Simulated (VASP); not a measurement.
A run of VASP 6.6.1:

INCAR

```
SYSTEM = RbAgBr2
ALGO = Normal ; EDIFF = 1E-6
ENCUT = 500 ; GGA = PS
GGA_COMPAT = .False. ; ISIF = 2
ISMEAR = 0 ; ISYM = 0
LASPH = .True. ; LCHARG = .False.
LREAL = .False. ; LWAVE = .False.
NBANDS = 25 ; NELM = 120
PREC = Accurate ; SIGMA = 0.01
```

File KPOINTS:

```
Automatic mesh
0
Gamma
  4 4 4
  0 0 0.5
```

POSCAR

```
RbAgBr2
1.0
    2.2206807678      1.2821106391      7.3199795553
   -2.2206807678      1.2821106391      7.3199795553
    0.0000000000     -2.5642212781      7.3199795553
Rb Ag Br
1 1 2
Direct
    1.0000000000      0.0000000000      0.0000000000
    0.5000000000      0.5000000000      0.5000000000
    0.2335097426      0.2335097426      0.2335097426
    0.7664902574      0.7664902574      0.7664902574
```

Potentials or basis: VASP PAW PBE potentials, release 64 (Rb_sv, Ag, Br).

Command:

```sh
$ cat potpaw_PBE.64/Rb_sv/POTCAR potpaw_PBE.64/Ag/POTCAR potpaw_PBE.64/Br/POTCAR > POTCAR
$ mpirun -np 1 vasp_std > vasp.out
```

Hardware: 1 thread of Intel Xeon 8481C, with other jobs on the host.

Question: How long does it take, and how much memory?

Answer: It took 9.8 min on 1 thread of Intel Xeon 8481C, on a shared host, peak memory 0.68 GiB. Counts: scf iterations 14, k points 96.
